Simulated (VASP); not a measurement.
# CO2 (I-42d) in VASP: settings compared, part 2 of 2

VASP 6.6.1. The steps go on from the part before.

**4. Single point, r2SCAN (7.11 Å³/atom)**

This run uses another cell than the first one, of 7.11 Å³/atom.

File POSCAR:

```
CO2
1.0
   -1.9149073809      1.9149073809      2.9067567227
    1.9149073809     -1.9149073809      2.9067567227
    1.9149073809      1.9149073809     -2.9067567227
C O
2 4
Direct
    0.0000000000      0.0000000000      0.0000000000
    0.7500000000      0.2500000000      0.5000000000
    0.3750000000      0.2923507873      0.4173507873
    0.7076492127      0.1250000000      0.0826492127
    0.8750000000      0.9576492127      0.5826492127
    0.0423507873      0.6250000000      0.9173507873
```

File INCAR.step1:

```
PREC     = Accurate       # precision mode
ENCUT    = 520            # plane-wave cutoff, eV
ISMEAR   = 0              # smearing method
SIGMA    = 0.01           # smearing width, eV
LREAL    = F              # projectors in reciprocal space
LASPH    = T              # aspherical terms in the spheres
NELM     = 100            # most SCF steps
NBANDS   = 25             # bands
GGA      = PE             # functional
ALGO     = Normal         # electronic algorithm
EDIFF    = 1E-4           # SCF threshold, eV
LWAVE    = T              # write WAVECAR
LCHARG   = F              # write CHGCAR
```

File INCAR.step2:

```
PREC     = Accurate       # precision mode
ENCUT    = 520            # plane-wave cutoff, eV
EDIFF    = 1E-6           # SCF threshold, eV
ISMEAR   = 0              # smearing method
SIGMA    = 0.01           # smearing width, eV
LREAL    = F              # projectors in reciprocal space
LASPH    = T              # aspherical terms in the spheres
NELM     = 100            # most SCF steps
ALGO     = Normal         # electronic algorithm
ISIF     = 2              # what is computed and relaxed
LWAVE    = F              # write WAVECAR
LCHARG   = F              # write CHGCAR
METAGGA  = R2SCAN         # meta-GGA
LMIXTAU  = T            
NBANDS   = 25             # bands
ISTART   = 1
```

File KPOINTS:

```
regular mesh
0
Gamma
  8 8 8
```

Potentials or basis: VASP PAW PBE potentials, release 64 (C, O).

Command:

```
$ cat potpaw_PBE.64/C/POTCAR potpaw_PBE.64/O/POTCAR > POTCAR
$ cp INCAR.step1 INCAR
$ mpirun -np 1 vasp_std > vasp.out
$ cp INCAR.step2 INCAR
$ mpirun -np 1 vasp_std > vasp.out
```

OUTCAR:

```text
PREC = Accurate
   ENCUT = 520
   EDIFF = 1E-6
   ISMEAR = 0
   LREAL = F
   LASPH = T
   NELM = 100
   ISIF = 2
   METAGGA = R2SCAN
   ISTART = 1

 ion  position               nearest neighbor table
   1  0.000  0.000  0.000-   4 1.36   5 1.36   6 1.36   3 1.36
   2  0.750  0.250  0.500-   3 1.36   4 1.36   5 1.36   6 1.36
   3  0.375  0.292  0.417-   2 1.36   1 1.36
   4  0.708  0.125  0.083-   1 1.36   2 1.36
   5  0.875  0.958  0.583-   1 1.36   2 1.36
   6  0.042  0.625  0.917-   1 1.36   2 1.36

  LATTYP: Found a body centered tetragonal cell.
 ALAT       =     3.8298147618
 C/A-ratio  =     1.5179620444

  Lattice vectors:

 A1 = (  -1.9149073809,   1.9149073809,   2.9067567227)
 A2 = (   1.9149073809,  -1.9149073809,   2.9067567227)
 A3 = (   1.9149073809,   1.9149073809,  -2.9067567227)

Analysis of symmetry for initial positions (statically):
=====================================================================
 Subroutine PRICEL returns:
 Original cell was already a primitive cell.

[... 183 lines left out ...]
 cond. band min:      11.4377229980   @ k =   0.0000   0.0000   0.0000
 fundamental gap:      8.6976781372
 Fermi energy:         2.8314712228

 k-point     1 :       0.0000    0.0000    0.0000
  band No.  band energies     occupation
      1     -23.4605      2.00000
      2     -17.7184      2.00000
      3     -17.7184      2.00000
      4     -16.9509      2.00000
      5     -12.9772      2.00000
      6      -7.8118      2.00000
[... 661 lines left out ...]
     24      19.1527      0.00000
     25      19.9108      0.00000

 [... further k-points ...]

------------------------ aborting loop because EDIFF is reached ----------------------------------------

  FORCE on cell =-STRESS in cart. coord.  units (eV):
  Direction    XX          YY          ZZ          XY          YZ          ZX
  --------------------------------------------------------------------------------------
  -------------------------------------------------------------------------------------
  Total        6.2494913      6.2494913      5.7053646      0.0000000      0.0000000      0.0000000
  in kB      234.8502519    234.8502519    214.4024596      0.0000000      0.0000000      0.0000000
  external PRESSURE =     228.0343211 kB  Pullay stress =       0.0000000 kB

 VOLUME and BASIS-vectors are now :
 -----------------------------------------------------------------------------
  energy-cutoff  :      520.00
  volume of cell :       42.63
      direct lattice vectors                 reciprocal lattice vectors
    -1.914907381  1.914907381  2.906756723     0.000000000  0.261109234  0.172013019
     1.914907381 -1.914907381  2.906756723     0.261109234  0.000000000  0.172013019
     1.914907381  1.914907381 -2.906756723     0.261109234  0.261109234  0.000000000

 POSITION                                       TOTAL-FORCE (eV/Angst)
 -----------------------------------------------------------------------------------
      0.00000      0.00000      0.00000        -0.000000      0.000000      0.000000
      0.00000      1.91491      1.45338        -0.000000      0.000000     -0.000000
      0.64092      0.95745      0.72669         1.138521      0.000000      0.000000
     -0.95745      1.27398      2.18007        -0.000000     -1.138521     -0.000000
      1.27398      0.95745      3.63345        -1.138521      0.000000     -0.000000
      2.87236      0.64092     -0.72669        -0.000000      1.138521      0.000000
 -----------------------------------------------------------------------------------
    total drift:                               -0.000004     -0.000004     -0.000005

  FREE ENERGIE OF THE ION-ELECTRON SYSTEM (eV)
  ---------------------------------------------------
  free  energy   TOTEN  =       -49.1532629444 eV

  energy  without entropy=      -49.1532629444  energy(sigma->0) =      -49.15326294
```

OUTCAR.step1:

```text
PREC = Accurate
   ENCUT = 520
   ISMEAR = 0
   LREAL = F
[... 912 lines left out ...]
      0.64092      0.95745      0.72669         1.343919     -0.000000      0.000000
     -0.95745      1.27398      2.18007        -0.000000     -1.343919      0.000000
      1.27398      0.95745      3.63345        -1.343919     -0.000000      0.000000
      2.87236      0.64092     -0.72669        -0.000000      1.343919      0.000000
 -----------------------------------------------------------------------------------
    total drift:                               -0.000004     -0.000004     -0.000005

  FREE ENERGIE OF THE ION-ELECTRON SYSTEM (eV)
  ---------------------------------------------------
  free  energy   TOTEN  =       -43.0485220807 eV

  energy  without entropy=      -43.0485220807  energy(sigma->0) =      -43.04852208
```

It took 2.2 min on 1 thread of Intel Xeon 6975P-C (Granite Rapids), shared host; peak memory 0.19 GiB.

What came out:

```
Free energy            : -49.1533 eV
Pressure               : 22.8 GPa
Largest force          : 1.139 eV/Å
Band gap on the k mesh : 8.70 eV (least direct gap 9.15 eV)
```

Forces on the atoms (eV/Å):
```
C    0.000  0.000  0.000
C    0.000  0.000  0.000
O    1.139  0.000  0.000
O    0.000 -1.139  0.000
O   -1.139  0.000  0.000
O    0.000  1.139  0.000
```

Caveat: the cell stands under pressure; the PAW data sets were made with another functional, which shifts forces and pressure a little.

**5. Overview**

```tsv
level	cell	gap on the mesh (eV)	pressure (GPa)	largest force (eV/Å)
PBE	a = 4.141 Å, angles 122.2, 122.2, 86.3°, 6 atoms, atomic positions A	7.51	-5.9	0.31
PBE	a = 4.180 Å, angles 122.2, 122.2, 86.3°, 6 atoms, atomic positions A	7.35	-12.1	0.65
r2SCAN	a = 3.973 Å, angles 122.4, 122.4, 85.9°, 6 atoms, atomic positions B	8.70	22.8	1.14
```

Alike in all rows: task single point; potentials or basis VASP PAW PBE potentials, release 64 (C, O); no spin polarisation; k mesh 8 × 8 × 8; cutoff (eV) 520; smearing gaussian 0.01 eV.

Caveats: the cell stands under tension (at least some runs); the cell stands under pressure (at least some runs); the PAW data sets were made with another functional, which shifts forces and pressure a little (at least some runs).

Absolute energies hang on the potentials; compare differences alone.
